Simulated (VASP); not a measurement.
A run of VASP 6.6.1 is set up as follows.

The input INCAR:

```
PREC = Accurate
ENCUT = 600
EDIFF = 1E-6
ISMEAR = 1
SIGMA = 0.3
LREAL = False
LASPH = True
NELM = 120
ALGO = Normal
ISIF = 2
LWAVE = False
LCHARG = True
GGA = CA
LELF = True
LVHAR = True
NBANDS = 16
GGA_COMPAT = False
```

The input KPOINTS:

```
regular mesh
0
Gamma
  12 12 1
```

The input POSCAR:

```
C
1.0
    2.4562280000      0.0000000000      0.0000000000
   -1.2281140000      2.1271550000      0.0000000000
    0.0000000000      0.0000000000     24.1339600000
C
4
Direct
    0.0000000000      0.0000000000      0.5704690000
    0.0000000000      0.0000000000      0.4295310000
    0.3333333333      0.6666666667      0.4295250000
    0.6666666667      0.3333333333      0.5704750000
```

Potentials or basis: VASP PAW LDA potentials, release 64 (C).

The run is started by

```console
$ cat potpaw_LDA.64/C/POTCAR > POTCAR
$ mpirun -np 1 vasp_std > vasp.out
```

What does it give for the band gap on the k mesh?

Zero (filled and empty bands touch).

Estimate the largest force.

0.025 eV/Å.

Forces on the atoms (eV/Å):
```
C    0.000  0.000 -0.025
C    0.000  0.000  0.025
C    0.000  0.000  0.002
C    0.000  0.000 -0.002
```

Caveat: there is no dipole correction, which matters where the two faces differ.

Run time: the LDA single point behind this (4 atoms in its input) needed 89 s (wall time) on one MPI rank of Intel Xeon 8481C. The host was shared with other jobs, which can slow a run.
